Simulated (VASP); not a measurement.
# GeSe2 in VASP: a series of runs, part 2 of 2

VASP 6.6.1. The steps go on from the part before.

## (3) Single point, PBE+D3(BJ)

This run uses another cell than the first one.

INCAR

```
ALGO     = Normal         # electronic algorithm
DIPOL    = 0.5 0.5 0.500
EDIFF    = 1E-6           # SCF threshold, eV
ENCUT    = 410            # plane-wave cutoff, eV
GGA      = PE             # functional
GGA_COMPAT= False        
IDIPOL   = 3            
ISIF     = 2              # what is computed and relaxed
ISMEAR   = 0              # smearing method
IVDW     = 12             # dispersion correction
LASPH    = True           # aspherical terms in the spheres
LCHARG   = True           # write CHGCAR
LDIPOL   = True         
LELF     = True           # ELF
LREAL    = False          # projectors in reciprocal space
LVACPOTAV= True         
LVHAR    = True         
LWAVE    = False          # write WAVECAR
NBANDS   = 20             # bands
NELM     = 120            # most SCF steps
NELMDL   = -8           
PREC     = Accurate       # precision mode
SIGMA    = 0.1            # smearing width, eV
```

KPOINTS

```
k-points
0
Gamma
  15 15 1
```

POSCAR

```
GeSe2
1.0
    3.3020000000      0.0000000000      0.0000000000
   -1.6510000000      2.8596158833      0.0000000000
    0.0000000000      0.0000000000     32.0000000000
Ge Se
1 2
Direct
    0.0000000000      0.0000000000      0.5000000000
    0.3333333333      0.6666666667      0.5490781250
    0.6666666667      0.3333333333      0.4509218750
```

Potentials or basis: VASP PAW PBE potentials, release 64 (Ge_d, Se).

The run is started by

```
> cat potpaw_PBE.64/Ge_d/POTCAR potpaw_PBE.64/Se/POTCAR > POTCAR
> mpirun -np 1 vasp_std > vasp.out
```

OUTCAR:

```text
EDIFF = 1E-6
   ENCUT = 410
   GGA = PE
   ISIF = 2
   ISMEAR = 0
   IVDW = 12
   LASPH = True
   LREAL = False
   NELM = 120
   NELMDL = -8
   PREC = Accurate
 IVDW          = 12

 ion  position               nearest neighbor table
   1  0.000  0.000  0.500-   2 2.47   3 2.47   3 2.47   2 2.47   3 2.47   2 2.47
   2  0.333  0.667  0.549-   1 2.47   1 2.47   1 2.47
   3  0.667  0.333  0.451-   1 2.47   1 2.47   1 2.47

  LATTYP: Found a hexagonal cell.
 ALAT       =     3.3020000000
 C/A-ratio  =     9.6910963053

  Lattice vectors:

 A1 = (   3.3020000000,   0.0000000000,   0.0000000000)
 A2 = (  -1.6510000000,   2.8596158833,   0.0000000000)
 A3 = (   0.0000000000,   0.0000000000,  32.0000000000)

Analysis of symmetry for initial positions (statically):
=====================================================================
 Subroutine PRICEL returns:
 Original cell was already a primitive cell.

 Routine SETGRP: Setting up the symmetry group for a
 hexagonal supercell.

 Subroutine GETGRP returns: Found 12 space group operations
 (whereof 12 operations were pure point group operations)
 out of a pool of 24 trial point group operations.

The static configuration has the point symmetry D_3d.

[... 171 lines left out ...]
 fundamental gap:      0.0442731218
 Fermi energy:        -2.5925616198

 k-point     1 :       0.0000    0.0000    0.0000
  band No.  band energies     occupation
      1     -27.7901      2.00000
      2     -27.7901      2.00000
      3     -27.7476      2.00000
      4     -27.7427      2.00000
      5     -27.7427      2.00000
      6     -18.9790      2.00000
[... 541 lines left out ...]
     19       6.0686      0.00000
     20       6.0863      0.00000

 [... further k-points ...]

------------------------ aborting loop because EDIFF is reached ----------------------------------------

 Edisp (eV)   -0.89196

 E8    (eV) :    -0.3998

  FORCE on cell =-STRESS in cart. coord.  units (eV):
  Direction    XX          YY          ZZ          XY          YZ          ZX
  --------------------------------------------------------------------------------------
  -------------------------------------------------------------------------------------
  Total       7.05359     7.05359     1.27644     0.00000    -0.00000    -0.00000
  in kB      37.40124    37.40124     6.76824     0.00000    -0.00000    -0.00000
  external pressure =       27.19 kB  Pullay stress =        0.00 kB

 VOLUME and BASIS-vectors are now :
 -----------------------------------------------------------------------------
  energy-cutoff  :      410.00
  volume of cell :      302.16
      direct lattice vectors                 reciprocal lattice vectors
     3.302000000  0.000000000  0.000000000     0.302846760  0.174848658  0.000000000
    -1.651000000  2.859615883  0.000000000     0.000000000  0.349697316  0.000000000
     0.000000000  0.000000000 32.000000000     0.000000000  0.000000000  0.031250000

 POSITION                                       TOTAL-FORCE (eV/Angst)
 -----------------------------------------------------------------------------------
      0.00000      0.00000     16.00000        -0.000000      0.000000     -0.000000
     -0.00000      1.90641     17.57050        -0.000000      0.000000      0.427445
      1.65100      0.95321     14.42950         0.000000      0.000000     -0.427445
 -----------------------------------------------------------------------------------
    total drift:                               -0.000000     -0.000000      0.000000

  FREE ENERGIE OF THE ION-ELECTRON SYSTEM (eV)
  ---------------------------------------------------
  free  energy   TOTEN  =       -12.1063623743 eV

  energy  without entropy=      -12.1001640122  energy(sigma->0) =      -12.10326319

 vacuum level on the upper side and lower side of the slab         2.056         2.056
```

OSZICAR:

```text
N       E                     dE             d eps       ncg     rms          rms(c)
DAV:   1     0.183459948302E+03    0.18346E+03   -0.10202E+04  1216   0.104E+03
DAV:   2     0.120773722693E+02   -0.17138E+03   -0.16300E+03  1416   0.228E+02
DAV:   3    -0.106222590824E+02   -0.22700E+02   -0.22525E+02  1448   0.102E+02
[... 15 lines left out ...]
DAV:  19    -0.112143656179E+02   -0.26026E-04   -0.71669E-07  1236   0.723E-03    0.228E-03
DAV:  20    -0.112143858289E+02   -0.20211E-04   -0.49224E-07  1152   0.253E-03    0.877E-04
DAV:  21    -0.112143910002E+02   -0.51713E-05   -0.86930E-08  1232   0.208E-03    0.333E-04
DAV:  22    -0.112143966883E+02   -0.56881E-05   -0.19154E-07  1016   0.134E-03    0.163E-04
DAV:  23    -0.112143976439E+02   -0.95569E-06   -0.19644E-08  1144   0.674E-04
   1 F= -.12106362E+02 E0= -.12103263E+02  d E =-.619836E-02
```

Wall time 3.8 min (1 thread of AMD EPYC (Zen 4), shared host); peak memory 0.36 GiB.

Results:

- Free energy: -12.1064 eV
- Largest force: 0.427 eV/Å
- Band gap on the k mesh: zero (bands 13 and 14 overlap by 0.62 eV)
- Dispersion energy per atom: -0.297 eV

Forces in eV/Å, atoms in the order of the input:
```
Ge   0.000  0.000  0.000
Se   0.000  0.000  0.427
Se   0.000  0.000 -0.427
```

Levels at points of the mesh, in eV from the Fermi level:
```csv
k point,band 11,band 12,band 13,band 14,band 15,band 16
"(0.00, 0.00, 0.00)",-0.24,0.20,0.20,1.86,4.06,4.42
```

## (4) Single point, PBE+D3(BJ)

This run uses another cell than the first one.

INCAR

```
SYSTEM = GeSe2
ALGO = Normal ; DIPOL = 0.5 0.5 0.500
EDIFF = 1E-6 ; ENCUT = 410
GGA = PE ; GGA_COMPAT = .FALSE.
IDIPOL = 3 ; ISIF = 2
ISMEAR = 0 ; IVDW = 12
LASPH = .TRUE. ; LCHARG = .FALSE.
LDIPOL = .TRUE. ; LREAL = .FALSE.
LWAVE = .FALSE. ; NBANDS = 20
NELM = 120 ; NELMDL = -8
PREC = Accurate ; SIGMA = 0.1
```

KPOINTS

```
k-points
0
G
  15 15 1
  0 0 0
```

POSCAR

```
GeSe2
1.0
    3.3020000000      0.0000000000      0.0000000000
   -1.6510000000      2.8596158833      0.0000000000
    0.0000000000      0.0000000000     32.0000000000
Ge Se
1 2
Direct
    0.0000000000      0.0000000000      0.5000000000
    0.3333333333      0.6666666667      0.5425000000
    0.6666666667      0.3333333333      0.4575000000
```

The run is started by

```
> cat potpaw_PBE.64/Ge_d/POTCAR potpaw_PBE.64/Se/POTCAR > POTCAR
> mpirun -np 1 vasp_std > vasp.out
```

Run time: 3.6 min. Hardware: 1 thread of Intel Xeon 8481C, shared host; peak memory 0.39 GiB.

It converged, with:

| Item | Value |
| --- | --- |
| Free energy | -11.2207 eV |
| Largest force | 4.098 eV/Å |
| Band gap on the k mesh | zero (bands 13 and 14 overlap by 0.05 eV) |
| Dispersion energy per atom | -0.311 eV |

Forces on the atoms (eV/Å):
```
Ge   0.000  0.000  0.000
Se   0.000  0.000  4.098
Se   0.000  0.000 -4.098
```

Levels at points of the mesh, in eV from the Fermi level:
```
           k point  band 11  band 12  band 13  band 14  band 15  band 16
(0.00, 0.00, 0.00)    -0.93    -0.31    -0.31     2.72     3.75     4.55
```

## (5) Summary

| cell | gap on the mesh (eV) | largest force (eV/Å) |
| --- | --- | --- |
| a = 3.398, b = 3.398, c = 32.000 Å, angles 90.0, 90.0, 120.0°, 3 atoms, atomic positions A | none | 0.51 |
| a = 3.302, b = 3.302, c = 32.000 Å, angles 90.0, 90.0, 120.0°, 3 atoms, atomic positions B | none | 0.43 |
| a = 3.302, b = 3.302, c = 32.000 Å, angles 90.0, 90.0, 120.0°, 3 atoms, atomic positions C | none | 4.10 |

Alike in all rows: task single point; level PBE+D3(BJ); potentials or basis VASP PAW PBE potentials, release 64 (Ge_d, Se); no spin polarisation; k mesh 15 × 15 × 1; cutoff (eV) 410; smearing gaussian 0.1 eV.

Absolute energies hang on the potentials; compare differences alone.

The gap in the log of VASP goes by the Fermi energy; the results here count the filled bands.